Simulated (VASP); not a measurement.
# AgI (F-43m) in VASP: a series of runs

AgI is run at these levels: PBEsol; tasks: single point, relaxation of cell and atoms.

Everything below comes from runs of VASP 6.6.1. Logs are shortened: lines on timing, memory, paths and dates and some standing lists are left out, and cuts for length are marked.

### Step 1. The cell of the first run

The structure is cubic, space group F-43m (No. 216). The conventional cell has a = 6.450 Å, b = 6.450 Å, c = 6.450 Å, α = 90.00°, β = 90.00°, γ = 90.00°. Ag (site symmetry -43m) has 4 I at 2.79 Å within 3.7 Å. Within 3.7 Å of I (site symmetry -43m) lie 4 Ag at 2.79 Å.

### Step 2. Single point, PBEsol

Input file INCAR:

```
PREC = Accurate
ENCUT = 500
EDIFF = 1E-6
ISMEAR = -1
SIGMA = 0.05
LREAL = F
LASPH = T
NELM = 120
ALGO = Normal
ISIF = 2
LWAVE = F
LCHARG = T
GGA = PS
LELF = T
LVHAR = T
NBANDS = 16
GGA_COMPAT = F
```

Input file KPOINTS:

```
regular mesh
0
Gamma
  14 14 14
```

Input file POSCAR:

```
AgI
1.0
    0.0000000000      3.2250374338      3.2250374338
    3.2250374338      0.0000000000      3.2250374338
    3.2250374338      3.2250374338      0.0000000000
Ag I
1 1
Direct
    0.0000000000      0.0000000000      0.0000000000
    0.7500000000      0.7500000000      0.7500000000
```

Potentials or basis: VASP PAW PBE potentials, release 64 (Ag, I).

The run is started by

```sh
cat potpaw_PBE.64/Ag/POTCAR potpaw_PBE.64/I/POTCAR > POTCAR
mpirun -np 1 vasp_std > vasp.out
```

OUTCAR:

```text
PREC = Accurate
   ENCUT = 500
   EDIFF = 1E-6
   ISMEAR = -1
   LREAL = F
   LASPH = T
   NELM = 120
   ISIF = 2
   GGA = PS

 ion  position               nearest neighbor table
   1  0.000  0.000  0.000-   2 2.79   2 2.79   2 2.79   2 2.79
   2  0.750  0.750  0.750-   1 2.79   1 2.79   1 2.79   1 2.79

  LATTYP: Found a face centered cubic cell.
 ALAT       =     6.4500748676

  Lattice vectors:

 A1 = (   0.0000000000,   3.2250374338,   3.2250374338)
 A2 = (   3.2250374338,   0.0000000000,   3.2250374338)
 A3 = (   3.2250374338,   3.2250374338,   0.0000000000)

Analysis of symmetry for initial positions (statically):
=====================================================================
 Subroutine PRICEL returns:
 Original cell was already a primitive cell.

 Routine SETGRP: Setting up the symmetry group for a
 face centered cubic supercell.

 Subroutine GETGRP returns: Found 24 space group operations
 (whereof 24 operations were pure point group operations)
 out of a pool of 48 trial point group operations.

The static configuration has the point symmetry T_d .

Analysis of symmetry for dynamics (positions and initial velocities):
=====================================================================
 Subroutine PRICEL returns:
 Original cell was already a primitive cell.

 Routine SETGRP: Setting up the symmetry group for a
 face centered cubic supercell.

 Subroutine GETGRP returns: Found 24 space group operations
 (whereof 24 operations were pure point group operations)
 out of a pool of 48 trial point group operations.

The dynamic configuration has the point symmetry T_d .

 Subroutine INISYM returns: Found 24 space group operations
 (whereof 24 operations are pure point group operations),
 and found     1 'primitive' translations

----------------------------------------------------------------------------------------

                                     Primitive cell

  volume of cell :      67.0864

  direct lattice vectors                    reciprocal lattice vectors
     0.000000000  3.225037434  3.225037434    -0.155036960  0.155036960  0.155036960
     3.225037434  0.000000000  3.225037434     0.155036960 -0.155036960  0.155036960
     3.225037434  3.225037434  0.000000000     0.155036960  0.155036960 -0.155036960

  length of vectors
     4.560891678  4.560891678  4.560891678     0.268531892  0.268531892  0.268531892

  position of ions in fractional coordinates (direct lattice)
     0.000000000  0.000000000  0.000000000
     0.750000000  0.750000000  0.750000000

  ion indices of the primitive-cell ions
   primitive index   ion index
                 1           1
                 2           2

----------------------------------------------------------------------------------------

 KPOINTS: regular mesh

Automatic generation of k-mesh.
 Grid dimensions read from file:
 generate k-points for:   14   14   14

 Generating k-lattice:

  Cartesian coordinates                     Fractional coordinates (reciprocal lattice)
    -0.011074069  0.011074069  0.011074069     0.071428571  0.000000000  0.000000000
     0.011074069 -0.011074069  0.011074069     0.000000000  0.071428571  0.000000000
     0.011074069  0.011074069 -0.011074069     0.000000000  0.000000000  0.071428571

  Length of vectors
     0.019180849  0.019180849  0.019180849

  Shift w.r.t. Gamma in fractional coordinates (k-lattice)
     0.000000000  0.000000000  0.000000000

 Subroutine IBZKPT returns following result:
 ===========================================

 Found    104 irreducible k-points:

 Following reciprocal coordinates:
            Coordinates               Weight
  0.000000  0.000000  0.000000      1.000000
  0.071429  0.000000  0.000000      8.000000
  0.142857  0.000000  0.000000      8.000000
  0.214286  0.000000  0.000000      8.000000
  0.285714  0.000000  0.000000      8.000000
  0.357143  0.000000  0.000000      8.000000
[... 16 lines left out ...]
  0.214286  0.142857  0.000000     24.000000
  0.285714  0.142857  0.000000     24.000000
 [... further k-points ...]
   k-points           NKPTS =    104   k-points in BZ     NKDIM =    104   number of bands    NBANDS=     16
   number of dos      NEDOS =    301   number of ions     NIONS =      2
   total plane-waves  NPLWV =  46656
   dimension x,y,z NGX =    36 NGY =   36 NGZ =   36
   dimension x,y,z NGXF=    72 NGYF=   72 NGZF=   72
   ions per type =               1   1
   NGX,Y,Z   is equivalent  to a cutoff of  13.12, 13.12, 13.12 a.u.
   NGXF,Y,Z  is equivalent  to a cutoff of  26.24, 26.24, 26.24 a.u.
 SYSTEM =  unknown system
   PREC   = accura    normal or accurate (medium, high low for compatibility)
   ISTART =      0    job   : 0-new  1-cont  2-samecut
   ICHARG =      2    charge: 1-file 2-atom 10-const
   ISPIN  =      1    spin polarized calculation?
   LNONCOLLINEAR =      F non collinear calculations
   LSORBIT =      F    spin-orbit coupling
   LASPH  =      T    aspherical Exc in radial PAW
   ENCUT  =  500.0 eV  36.75 Ry    6.06 a.u.   8.32  8.32  8.32*2*pi/ulx,y,z
   NELM   =    120;   NELMIN=  2; NELMDL= -5     # of ELM steps
   EDIFF  = 0.1E-05   stopping-criterion for ELM
   LREAL  =      F    real-space projection
   EDIFFG = 0.1E-04   stopping-criterion for IOM
   NSW    =      0    number of steps for IOM
   IBRION =     -1    ionic relax: 0-MD 1-quasi-New 2-CG
   NFREE  =      0    steps in history (QN), initial steepest desc. (CG)
   ISIF   =      2    stress and relaxation
   ISYM   =      2    0-nonsym 1-usesym 2-fastsym
   POTIM  = 0.5000    time-step for ionic-motion
   TEBEG  =    0.0;   TEEND  =   0.0 temperature during run
   PSTRESS=    0.0 pullay stress
   NELECT =      18.0000    total number of electrons
   NUPDOWN=      -1.0000    fix difference up-down
   EMIN   =  10.00;   EMAX   =-10.00  energy-range for DOS
   EFERMI =   0.00;   METHOD = LEGACY
   ISMEAR =    -1;   SIGMA  =   0.05  broadening in eV -4-tet -1-fermi 0-gaus
   EFERMI_NEDOS =   21; number of points for ismear=-14 and -15
   IALGO  =     38    algorithm
   IMIX   =      4    mixing-type and parameters
     AMIX     =   0.40;   BMIX     =  1.00
     AMIX_MAG =   1.60;   BMIX_MAG =  1.00
  volume/ion in A,a.u.               =      33.54       226.36
  Fermi-wavevector in a.u.,A,eV,Ry     =   1.055895  1.995353 15.169341  1.114915
  Thomas-Fermi vector in A             =   2.191111
   LORBIT       =      0    0 simple, 1 ext, 2 COOP (PROOUT), +10 PAW based schemes
   GGA     = PS    functional components
   LHFCALC =     F    Hartree Fock is set to
   AEXX    =    0.0000 exact exchange contribution
   IVDW    =     0    specifies the selected vdW correction
   LEPSILON=     F    determine dielectric tensor
   LRPA    =     F    only Hartree local field effects (RPA)
 non-spin polarized calculation
  energy-cutoff  :      500.00
  volume of cell :       67.09
 maximum number of plane-waves:      1725
 NGX is ok and might be reduce to    36

 number of electron      17.9999998 magnetization

 Free energy of the ion-electron system (eV)
  ---------------------------------------------------
  ext. energy  EPLUGINS =         0.00000000
  ---------------------------------------------------
  free energy    TOTEN  =        -5.45500023 eV

  energy without entropy =       -5.45500021  energy(sigma->0) =       -5.45500022

 E-fermi :   3.9125     XC(G=0):  -8.7331

 val. band max:        3.2390664034   @ k =   0.0000   0.0000   0.0000
 cond. band min:       4.4397072868   @ k =   0.0000   0.0000   0.0000
 fundamental gap:      1.2006408834
 Fermi energy:         3.9124649180

 k-point     1 :       0.0000    0.0000    0.0000
  band No.  band energies     occupation
      1      -9.7263      2.00000
      2      -1.1264      2.00000
      3      -1.1264      2.00000
      4      -1.1264      2.00000
      5       0.0619      2.00000
      6       0.0619      2.00000
[... 8 lines left out ...]
     15      13.2699      0.00000
     16      13.2699      0.00000

 k-point     2 :       0.0714    0.0000    0.0000
  band No.  band energies     occupation
      1      -9.7117      2.00000
      2      -1.1366      2.00000
      3      -1.1169      2.00000
      4      -1.1169      2.00000
      5       0.0602      2.00000
      6       0.0602      2.00000
[... 8 lines left out ...]
     15      12.9430      0.00000
     16      12.9430      0.00000

 k-point     3 :       0.1429    0.0000    0.0000
  band No.  band energies     occupation
      1      -9.6706      2.00000
      2      -1.1610      2.00000
      3      -1.0906      2.00000
      4      -1.0906      2.00000
      5       0.0570      2.00000
      6       0.0570      2.00000
[... 8 lines left out ...]
     15      12.5487      0.00000
     16      12.7505      0.00000

 k-point     4 :       0.2143    0.0000    0.0000
  band No.  band energies     occupation
      1      -9.6098      2.00000
      2      -1.1842      2.00000
      3      -1.0533      2.00000
      4      -1.0533      2.00000
      5       0.0561      2.00000
      6       0.0561      2.00000
[... 8 lines left out ...]
     15      12.3804      0.00000
     16      12.6169      0.00000

 k-point     5 :       0.2857    0.0000    0.0000
  band No.  band energies     occupation
      1      -9.5406      2.00000
      2      -1.1882      2.00000
      3      -1.0135      2.00000
      4      -1.0135      2.00000
      5       0.0617      2.00000
      6       0.0617      2.00000
[... 8 lines left out ...]
     15      12.5290      0.00000
     16      12.5290      0.00000

 k-point     6 :       0.3571    0.0000    0.0000
  band No.  band energies     occupation
      1      -9.4766      2.00000
      2      -1.1616      2.00000
      3      -0.9795      2.00000
      4      -0.9795      2.00000
      5       0.0740      2.00000
      6       0.0740      2.00000
[... 8 lines left out ...]
     15      12.9860      0.00000
     16      12.9860      0.00000
[... 267 lines left out ...]
 k-point    21 :      -0.0714    0.0714    0.0000
  band No.  band energies     occupation
      1      -9.6883      2.00000
      2      -1.1546      2.00000
      3      -1.1052      2.00000
      4      -1.0950      2.00000
      5       0.0513      2.00000
      6       0.0646      2.00000
[... 8 lines left out ...]
     15      12.6108      0.00000
     16      12.9105      0.00000

 k-point    22 :       0.1429    0.1429    0.0000
  band No.  band energies     occupation
      1      -9.6520      2.00000
      2      -1.2060      2.00000
      3      -1.0594      2.00000
      4      -1.0594      2.00000
      5       0.0293      2.00000
      6       0.0790      2.00000
[... 8 lines left out ...]
     15      13.3683      0.00000
     16      13.4154      0.00000

 k-point    23 :       0.2143    0.1429    0.0000
  band No.  band energies     occupation
      1      -9.6067      2.00000
      2      -1.2370      2.00000
      3      -1.0238      2.00000
      4      -1.0202      2.00000
      5       0.0181      2.00000
      6       0.0862      2.00000
[... 8 lines left out ...]
     15      13.2874      0.00000
     16      13.8941      0.00000

 k-point    24 :       0.2857    0.1429    0.0000
  band No.  band energies     occupation
      1      -9.5466      2.00000
      2      -1.2489      2.00000
      3      -0.9867      2.00000
      4      -0.9754      2.00000
      5       0.0166      2.00000
      6       0.0933      2.00000
[... 8 lines left out ...]
     15      13.2839      0.00000
     16      13.7636      0.00000

 [... further k-points ...]
[... 5 lines left out ...]
  --------------------------------------------------------------------------------------
  -------------------------------------------------------------------------------------
  Total       -0.0133660     -0.0133660     -0.0133660      0.0000000      0.0000000      0.0000000
  in kB       -0.3192104     -0.3192104     -0.3192104      0.0000000      0.0000000      0.0000000
  external PRESSURE =      -0.3192104 kB  Pullay stress =       0.0000000 kB

 VOLUME and BASIS-vectors are now :
 -----------------------------------------------------------------------------
  energy-cutoff  :      500.00
  volume of cell :       67.09
      direct lattice vectors                 reciprocal lattice vectors
     0.000000000  3.225037434  3.225037434    -0.155036960  0.155036960  0.155036960
     3.225037434  0.000000000  3.225037434     0.155036960 -0.155036960  0.155036960
     3.225037434  3.225037434  0.000000000     0.155036960  0.155036960 -0.155036960

 POSITION                                       TOTAL-FORCE (eV/Angst)
 -----------------------------------------------------------------------------------
      0.00000      0.00000      0.00000         0.000000      0.000000     -0.000000
      4.83756      4.83756      4.83756        -0.000000     -0.000000      0.000000
 -----------------------------------------------------------------------------------
    total drift:                               -0.000000     -0.000000     -0.000000

  FREE ENERGIE OF THE ION-ELECTRON SYSTEM (eV)
  ---------------------------------------------------
  free  energy   TOTEN  =        -5.4550002330 eV

  energy  without entropy=       -5.4550002057  energy(sigma->0) =       -5.45500022
```

Wall time 67 s (1 thread of Intel Xeon Platinum 8488C (Sapphire Rapids), shared host); peak memory 0.27 GiB.

Results:

```yaml
Free_energy: -5.4550 eV
Pressure: 0.0 GPa
Band_gap_on_the_k_mesh: 1.20 eV
```

Caveat: the PAW data sets were made with another functional, which shifts forces and pressure a little; spin-orbit coupling is left out, which moves the levels of the heavy elements. A k mesh can miss the band edges.

### Step 3. Relaxation of cell and atoms, PBEsol

This run uses another cell than the first one, of 33.90 Å³/atom.

Input file INCAR:

```
ALGO = Normal ; EDIFF = 1E-7
EDIFFG = -0.002 ; ENCUT = 500
GGA = PS ; GGA_COMPAT = False
IBRION = 2 ; ISIF = 3
ISMEAR = -1 ; LASPH = True
LCHARG = False ; LREAL = False
LWAVE = False ; NELM = 120
NELMIN = 4 ; NSW = 100
PREC = Accurate ; SIGMA = 0.05
```

Input file KPOINTS:

```
k-points
0
Gamma
  14 14 14
```

Input file POSCAR:

```
AgI
1.0
    0.0000000000      3.2365000000      3.2365000000
    3.2365000000      0.0000000000      3.2365000000
    3.2365000000      3.2365000000      0.0000000000
Ag I
1 1
Direct
    0.0000000000      0.0000000000      0.0000000000
    0.7500000000      0.7500000000      0.7500000000
```

Potentials or basis: VASP PAW PBE potentials, release 64 (Ag, I).

The run is started by

```sh
cat potpaw_PBE.64/Ag/POTCAR potpaw_PBE.64/I/POTCAR > POTCAR
mpirun -np 1 vasp_std > vasp.out
```

It took 1.8 min on 1 thread of Intel Xeon Platinum 8488C (Sapphire Rapids), shared host; peak memory 0.28 GiB.

It converged, with:

```yaml
Free_energy: -5.4551 eV
Relaxed_volume: 33.50 Å³/atom
Relaxed_cell: a = 4.559 Å, b = 4.559 Å, c = 4.559 Å, α = 60.00°, β = 60.00°, γ = 60.00°
Space_group_after_relaxing_to_0.1_Å: F-43m (No. 216)
Energy_gained_by_relaxing: 0.5 meV/atom
Ionic_steps: 2
Pressure_after_relaxing: 0.0 GPa
Band_gap_on_the_k_mesh: 1.20 eV
```

The path:
| step | energy change (eV) | largest force (eV/Å) | pressure (GPa) | volume (Å³) |
| --- | --- | --- | --- | --- |
| 1 | 0.0000 | 0.0000 | -0.39 | 67.80 |
| 2 | -0.0010 | 0.0000 | 0.00 | 67.01 |

Final structure:
```xyz
2
Lattice="0.0000 3.2238 3.2238 3.2238 0.0000 3.2238 3.2238 3.2238 0.0000" Properties=species:S:1:pos:R:3 pbc="T T T"
Ag    3.2238    3.2238    0.0000
I     4.8356    4.8356    4.8356
```

Levels at points of the mesh, in eV from the valence-band top:
```csv
k point,band 7,band 8,band 9,band 10,band 11,band 12
"(0.00, 0.00, 0.00)",0.00,0.00,0.00,1.20,5.63,5.63
"(0.50, 0.00, 0.00)",-3.03,-0.76,-0.76,2.64,6.12,6.12
"(0.50, 0.50, 0.00)",-2.71,-1.88,-1.88,3.42,3.75,8.44
```

Caveat: the PAW data sets were made with another functional, which shifts forces and pressure a little; spin-orbit coupling is left out, which moves the levels of the heavy elements.
